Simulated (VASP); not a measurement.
# BN (Qingsongite) (F-43m) in VASP: notebook

BN (Qingsongite) is run at these levels: LDA, PBEsol, r2SCAN; tasks: single point.

Program: VASP 6.6.1. These are calculated values, not measurements. Logs are shortened: lines on timing, memory, paths and dates and some standing lists are left out, and cuts for length are marked.

**1. The cell of the first run**

The structure is cubic, space group F-43m (No. 216). The conventional cell has a = 3.610 Å, b = 3.610 Å, c = 3.610 Å, α = 90.00°, β = 90.00°, γ = 90.00°. B (site symmetry -43m) has 4 N at 1.56 Å within 2.1 Å. Within 2.1 Å of N (site symmetry -43m) lie 4 B at 1.56 Å.

**2. Single point, LDA**

INCAR reads:

```
PREC = Accurate ; ENCUT = 600
EDIFF = 1E-6 ; ISMEAR = 0
SIGMA = 0.01 ; LREAL = F
LASPH = T ; NELM = 120
ALGO = Normal ; ISIF = 2
LWAVE = F ; LCHARG = T
LELF = T ; LVHAR = T
NBANDS = 11 ; GGA_COMPAT = F
```

KPOINTS reads:

```
Automatic mesh
0
Gamma
  4 4 4
```

POSCAR reads:

```
BN
1.0
    0.0000000000      1.8048245542      1.8048245542
    1.8048245542      0.0000000000      1.8048245542
    1.8048245542      1.8048245542      0.0000000000
B N
1 1
Direct
    0.0000000000      0.0000000000      0.0000000000
    0.2500000000      0.2500000000      0.2500000000
```

Potentials or basis: VASP PAW LDA potentials, release 64 (B, N).

Run with:

```bash
cat potpaw_LDA.64/B/POTCAR potpaw_LDA.64/N/POTCAR > POTCAR
mpirun -np 1 vasp_std > vasp.out
```

OUTCAR:

```text
PREC = Accurate
   ENCUT = 600
   EDIFF = 1E-6
   ISMEAR = 0
   LREAL = F
   LASPH = T
   NELM = 120
   ISIF = 2

 ion  position               nearest neighbor table
   1  0.000  0.000  0.000-   2 1.56   2 1.56   2 1.56   2 1.56
   2  0.250  0.250  0.250-   1 1.56   1 1.56   1 1.56   1 1.56

  LATTYP: Found a face centered cubic cell.
 ALAT       =     3.6096491084

  Lattice vectors:

 A1 = (   0.0000000000,   1.8048245542,   1.8048245542)
 A2 = (   1.8048245542,   0.0000000000,   1.8048245542)
 A3 = (   1.8048245542,   1.8048245542,   0.0000000000)

Analysis of symmetry for initial positions (statically):
=====================================================================
 Subroutine PRICEL returns:
 Original cell was already a primitive cell.

 Routine SETGRP: Setting up the symmetry group for a
 face centered cubic supercell.

 Subroutine GETGRP returns: Found 24 space group operations
 (whereof 24 operations were pure point group operations)
 out of a pool of 48 trial point group operations.

The static configuration has the point symmetry T_d .

Analysis of symmetry for dynamics (positions and initial velocities):
=====================================================================
 Subroutine PRICEL returns:
 Original cell was already a primitive cell.

 Routine SETGRP: Setting up the symmetry group for a
 face centered cubic supercell.

 Subroutine GETGRP returns: Found 24 space group operations
 (whereof 24 operations were pure point group operations)
 out of a pool of 48 trial point group operations.

The dynamic configuration has the point symmetry T_d .

 Subroutine INISYM returns: Found 24 space group operations
 (whereof 24 operations are pure point group operations),
 and found     1 'primitive' translations

----------------------------------------------------------------------------------------

                                     Primitive cell

  volume of cell :      11.7580

  direct lattice vectors                    reciprocal lattice vectors
     0.000000000  1.804824554  1.804824554    -0.277035238  0.277035238  0.277035238
     1.804824554  0.000000000  1.804824554     0.277035238 -0.277035238  0.277035238
     1.804824554  1.804824554  0.000000000     0.277035238  0.277035238 -0.277035238

  length of vectors
     2.552407362  2.552407362  2.552407362     0.479839108  0.479839108  0.479839108

  position of ions in fractional coordinates (direct lattice)
     0.000000000  0.000000000  0.000000000
     0.250000000  0.250000000  0.250000000

  ion indices of the primitive-cell ions
   primitive index   ion index
                 1           1
                 2           2

----------------------------------------------------------------------------------------

 KPOINTS: Automatic mesh

Automatic generation of k-mesh.
 Grid dimensions read from file:
 generate k-points for:    4    4    4

 Generating k-lattice:

  Cartesian coordinates                     Fractional coordinates (reciprocal lattice)
    -0.069258810  0.069258810  0.069258810     0.250000000  0.000000000  0.000000000
     0.069258810 -0.069258810  0.069258810     0.000000000  0.250000000  0.000000000
     0.069258810  0.069258810 -0.069258810     0.000000000  0.000000000  0.250000000

  Length of vectors
     0.119959777  0.119959777  0.119959777

  Shift w.r.t. Gamma in fractional coordinates (k-lattice)
     0.000000000  0.000000000  0.000000000

 Subroutine IBZKPT returns following result:
 ===========================================

 Found      8 irreducible k-points:

 Following reciprocal coordinates:
            Coordinates               Weight
  0.000000  0.000000  0.000000      1.000000
  0.250000  0.000000  0.000000      8.000000
  0.500000  0.000000  0.000000      4.000000
  0.250000  0.250000  0.000000      6.000000
  0.500000  0.250000  0.000000     24.000000
 -0.250000  0.250000  0.000000     12.000000
  0.500000  0.500000  0.000000      3.000000
 -0.250000  0.500000  0.250000      6.000000
   k-points           NKPTS =      8   k-points in BZ     NKDIM =      8   number of bands    NBANDS=     11
   number of dos      NEDOS =    301   number of ions     NIONS =      2
   total plane-waves  NPLWV =   8000
   dimension x,y,z NGX =    20 NGY =   20 NGZ =   20
   dimension x,y,z NGXF=    40 NGYF=   40 NGZF=   40
   ions per type =               1   1
   NGX,Y,Z   is equivalent  to a cutoff of  13.03, 13.03, 13.03 a.u.
   NGXF,Y,Z  is equivalent  to a cutoff of  26.05, 26.05, 26.05 a.u.
 SYSTEM =  unknown system
   PREC   = accura    normal or accurate (medium, high low for compatibility)
   ISTART =      0    job   : 0-new  1-cont  2-samecut
   ICHARG =      2    charge: 1-file 2-atom 10-const
   ISPIN  =      1    spin polarized calculation?
   LNONCOLLINEAR =      F non collinear calculations
   LSORBIT =      F    spin-orbit coupling
   LASPH  =      T    aspherical Exc in radial PAW
   ENCUT  =  600.0 eV  44.10 Ry    6.64 a.u.   5.10  5.10  5.10*2*pi/ulx,y,z
   NELM   =    120;   NELMIN=  2; NELMDL= -5     # of ELM steps
   EDIFF  = 0.1E-05   stopping-criterion for ELM
   LREAL  =      F    real-space projection
   EDIFFG = 0.1E-04   stopping-criterion for IOM
   NSW    =      0    number of steps for IOM
   IBRION =     -1    ionic relax: 0-MD 1-quasi-New 2-CG
   NFREE  =      0    steps in history (QN), initial steepest desc. (CG)
   ISIF   =      2    stress and relaxation
   ISYM   =      2    0-nonsym 1-usesym 2-fastsym
   POTIM  = 0.5000    time-step for ionic-motion
   TEBEG  =    0.0;   TEEND  =   0.0 temperature during run
   PSTRESS=    0.0 pullay stress
   NELECT =       8.0000    total number of electrons
   NUPDOWN=      -1.0000    fix difference up-down
   EMIN   =  10.00;   EMAX   =-10.00  energy-range for DOS
   EFERMI =   0.00;   METHOD = LEGACY
   ISMEAR =     0;   SIGMA  =   0.01  broadening in eV -4-tet -1-fermi 0-gaus
   EFERMI_NEDOS =   21; number of points for ismear=-14 and -15
   IALGO  =     38    algorithm
   IMIX   =      4    mixing-type and parameters
     AMIX     =   0.40;   BMIX     =  1.00
     AMIX_MAG =   1.60;   BMIX_MAG =  1.00
  volume/ion in A,a.u.               =       5.88        39.67
  Fermi-wavevector in a.u.,A,eV,Ry     =   1.439881  2.720980 28.208365  2.073256
  Thomas-Fermi vector in A             =   2.558687
   LORBIT       =      0    0 simple, 1 ext, 2 COOP (PROOUT), +10 PAW based schemes
   GGA     = CA    functional components
   LHFCALC =     F    Hartree Fock is set to
   AEXX    =    0.0000 exact exchange contribution
   IVDW    =     0    specifies the selected vdW correction
   LEPSILON=     F    determine dielectric tensor
   LRPA    =     F    only Hartree local field effects (RPA)
 non-spin polarized calculation
 Gauss-broadening in eV      SIGMA  =   0.01
  energy-cutoff  :      600.00
  volume of cell :       11.76
 maximum number of plane-waves:       399
   NGX = 11   NGY = 11   NGZ = 11

 number of electron       8.0000000 magnetization

 Free energy of the ion-electron system (eV)
  ---------------------------------------------------
  ext. energy  EPLUGINS =         0.00000000
  ---------------------------------------------------
  free energy    TOTEN  =       -19.33556858 eV

  energy without entropy =      -19.33556858  energy(sigma->0) =      -19.33556858

 E-fermi :   7.5562     XC(G=0): -13.1205

 val. band max:        7.4784147149   @ k =   0.0000   0.0000   0.0000
 cond. band min:      11.7984085034   @ k =   0.5000   0.5000   0.0000
 fundamental gap:      4.3199937885
 Fermi energy:         7.5561791032

 k-point     1 :       0.0000    0.0000    0.0000
  band No.  band energies     occupation
      1     -12.6570      2.00000
      2       7.4784      2.00000
      3       7.4784      2.00000
      4       7.4784      2.00000
      5      16.1549      0.00000
      6      16.1549      0.00000
      7      16.1549      0.00000
      8      17.9785      0.00000
      9      32.0191      0.00000
     10      35.2915      0.00000
     11      35.2915      0.00000

 k-point     2 :       0.2500    0.0000    0.0000
  band No.  band energies     occupation
      1     -11.1638      2.00000
      2       1.9946      2.00000
      3       6.3352      2.00000
      4       6.3352      2.00000
      5      17.1349      0.00000
      6      17.6809      0.00000
      7      17.6809      0.00000
      8      21.0045      0.00000
      9      30.5886      0.00000
     10      30.9593      0.00000
     11      30.9593      0.00000

 k-point     3 :       0.5000    0.0000    0.0000
  band No.  band energies     occupation
      1      -8.3459      2.00000
      2      -3.2963      2.00000
      3       5.5168      2.00000
      4       5.5168      2.00000
      5      17.7260      0.00000
      6      18.0415      0.00000
      7      18.0415      0.00000
      8      22.5252      0.00000
      9      30.5941      0.00000
     10      34.0765      0.00000
     11      34.2045      0.00000

 k-point     4 :       0.2500    0.2500    0.0000
  band No.  band energies     occupation
      1     -10.6745      2.00000
      2       3.5583      2.00000
      3       4.4270      2.00000
      4       4.4270      2.00000
      5      14.1552      0.00000
      6      18.9887      0.00000
      7      20.7833      0.00000
      8      20.7833      0.00000
      9      25.5841      0.00000
     10      34.4246      0.00000
     11      38.1488      0.00000

 k-point     5 :       0.5000    0.2500    0.0000
  band No.  band energies     occupation
      1      -7.9129      2.00000
      2      -1.3098      2.00000
      3       2.3009      2.00000
      4       3.7794      2.00000
      5      14.8970      0.00000
      6      20.4710      0.00000
      7      21.7984      0.00000
      8      22.0346      0.00000
      9      27.1598      0.00000
     10      33.7152      0.00000
     11      35.9501      0.00000

 k-point     6 :      -0.2500    0.2500    0.0000
  band No.  band energies     occupation
      1      -8.9437      2.00000
      2      -0.1157      2.00000
      3       1.8476      2.00000
      4       5.3594      2.00000
      5      17.0745      0.00000
      6      19.5144      0.00000
      7      20.2647      0.00000
      8      21.9869      0.00000
      9      28.6485      0.00000
     10      29.3938      0.00000
     11      34.0304      0.00000

 k-point     7 :       0.5000    0.5000    0.0000
  band No.  band energies     occupation
      1      -6.9609      2.00000
      2      -1.4518      2.00000
      3       2.5184      2.00000
      4       2.5184      2.00000
      5      11.7984      0.00000
      6      16.6188      0.00000
      7      25.2330      0.00000
      8      25.2330      0.00000
      9      28.0539      0.00000
     10      34.4860      0.00000
     11      40.9352      0.00000

 k-point     8 :      -0.2500    0.5000    0.2500
  band No.  band energies     occupation
      1      -6.6229      2.00000
      2      -0.0621      2.00000
      3       0.4001      2.00000
      4       0.8618      2.00000
      5      16.9123      0.00000
      6      20.7398      0.00000
      7      21.7188      0.00000
      8      22.1942      0.00000
      9      26.5657      0.00000
     10      32.8174      0.00000
     11      36.8165      0.00000

------------------------ aborting loop because EDIFF is reached ----------------------------------------

  FORCE on cell =-STRESS in cart. coord.  units (eV):
  Direction    XX          YY          ZZ          XY          YZ          ZX
  --------------------------------------------------------------------------------------
  -------------------------------------------------------------------------------------
  Total       -0.5875149     -0.5875149     -0.5875149     -0.0000000      0.0000000      0.0000000
  in kB      -80.0561137    -80.0561137    -80.0561137     -0.0000000      0.0000000      0.0000000
  external PRESSURE =     -80.0561137 kB  Pullay stress =       0.0000000 kB

 VOLUME and BASIS-vectors are now :
 -----------------------------------------------------------------------------
  energy-cutoff  :      600.00
  volume of cell :       11.76
      direct lattice vectors                 reciprocal lattice vectors
     0.000000000  1.804824554  1.804824554    -0.277035238  0.277035238  0.277035238
     1.804824554  0.000000000  1.804824554     0.277035238 -0.277035238  0.277035238
     1.804824554  1.804824554  0.000000000     0.277035238  0.277035238 -0.277035238

 POSITION                                       TOTAL-FORCE (eV/Angst)
 -----------------------------------------------------------------------------------
      0.00000      0.00000      0.00000         0.000000      0.000000      0.000000
      0.90241      0.90241      0.90241        -0.000000     -0.000000     -0.000000
 -----------------------------------------------------------------------------------
    total drift:                               -0.000000     -0.000000     -0.000000

  FREE ENERGIE OF THE ION-ELECTRON SYSTEM (eV)
  ---------------------------------------------------
  free  energy   TOTEN  =       -19.3355685791 eV

  energy  without entropy=      -19.3355685791  energy(sigma->0) =      -19.33556858
```

Run time: 1.1 s. Hardware: 1 thread of Intel Xeon 6975P-C (Granite Rapids), shared host; peak memory 0.11 GiB.

Results:

```
Free energy            : -19.3356 eV
Pressure               : -8.0 GPa
Band gap on the k mesh : 4.32 eV, indirect (least direct gap 8.68 eV)
```

Levels at points of the mesh, in eV from the valence-band top:
```tsv
k point	band 1	band 2	band 3	band 4	band 5	band 6	band 7	band 8
(0.00, 0.00, 0.00)	-20.14	0.00	0.00	0.00	8.68	8.68	8.68	10.50
(0.50, 0.00, 0.00)	-15.82	-10.77	-1.96	-1.96	10.25	10.56	10.56	15.05
(0.50, 0.50, 0.00)	-14.44	-8.93	-4.96	-4.96	4.32	9.14	17.75	17.75
```

Caveat: the k points lie up to 0.75 Å⁻¹ apart.

**3. Single point, PBEsol**

INCAR reads:

```
PREC = Accurate
ENCUT = 600
EDIFF = 1E-6
ISMEAR = 0
SIGMA = 0.01
LREAL = F
LASPH = T
NELM = 120
ALGO = Normal
ISIF = 2
LWAVE = F
LCHARG = F
GGA = PS
NBANDS = 11
GGA_COMPAT = F
```

KPOINTS reads:

```
regular mesh
0
Gamma
  4 4 4
```

POSCAR is that of step 2.

Potentials or basis: VASP PAW PBE potentials, release 64 (B, N).

Run with:

```bash
cat potpaw_PBE.64/B/POTCAR potpaw_PBE.64/N/POTCAR > POTCAR
mpirun -np 1 vasp_std > vasp.out
```

Run time: 1.4 s. Hardware: 1 thread of Intel Xeon 6975P-C (Granite Rapids), shared host; peak memory 0.11 GiB.

Results (log left out):

- Free energy: -18.2734 eV
- Pressure: -0.3 GPa
- Band gap on the k mesh: 4.25 eV, indirect (least direct gap 8.75 eV)

Levels at points of the mesh, in eV from the valence-band top:
```tsv
k point	band 2	band 3	band 4	band 5	band 6	band 7
(0.00, 0.00, 0.00)	0.00	0.00	0.00	8.75	8.75	8.75
(0.50, 0.00, 0.00)	-10.84	-1.96	-1.96	10.13	10.62	10.62
(0.50, 0.50, 0.00)	-9.01	-4.97	-4.97	4.25	9.09	17.93
```

Caveat: the k points lie up to 0.75 Å⁻¹ apart; the PAW data sets were made with another functional, which shifts forces and pressure a little.

**4. Single point, LDA**

INCAR reads:

```
SYSTEM = BN
  PREC = Accurate
  ENCUT = 600
  EDIFF = 1E-6
  ISMEAR = 0
  SIGMA = 0.01
  LREAL = .False.
  LASPH = .True.
  NELM = 120
  ALGO = Normal
  ISIF = 2
  LWAVE = .False.
  LCHARG = .False.
  GGA = CA
  NBANDS = 11
  GGA_COMPAT = .False.
```

KPOINTS reads:

```
regular mesh
0
Gamma
  4 4 4
  0 0 0
```

POSCAR is that of step 3.

Potentials or basis: VASP PAW LDA potentials, release 64 (B, N).

Run with:

```bash
cat potpaw_LDA.64/B/POTCAR potpaw_LDA.64/N/POTCAR > POTCAR
mpirun -np 1 vasp_std > vasp.out
```

Run time: 1 s. Hardware: 1 thread of Intel Xeon 6975P-C (Granite Rapids), shared host; peak memory 0.11 GiB.

The run converged. Its results:

| Quantity | Value |
| --- | --- |
| Free energy | -19.3356 eV |
| Pressure | -8.0 GPa |
| Band gap on the k mesh | 4.32 eV, indirect (least direct gap 8.68 eV) |

Levels at points of the mesh, in eV from the valence-band top:
```csv
k point,band 1,band 2,band 3,band 4,band 5,band 6,band 7,band 8,band 9
"(0.00, 0.00, 0.00)",-20.14,0.00,0.00,0.00,8.68,8.68,8.68,10.50,24.54
"(0.50, 0.00, 0.00)",-15.82,-10.77,-1.96,-1.96,10.25,10.56,10.56,15.05,23.12
"(0.50, 0.50, 0.00)",-14.44,-8.93,-4.96,-4.96,4.32,9.14,17.75,17.75,20.58
```

Caveat: the k points lie up to 0.75 Å⁻¹ apart. A k mesh can miss the band edges.

(Part 1 of 2 ends here.)
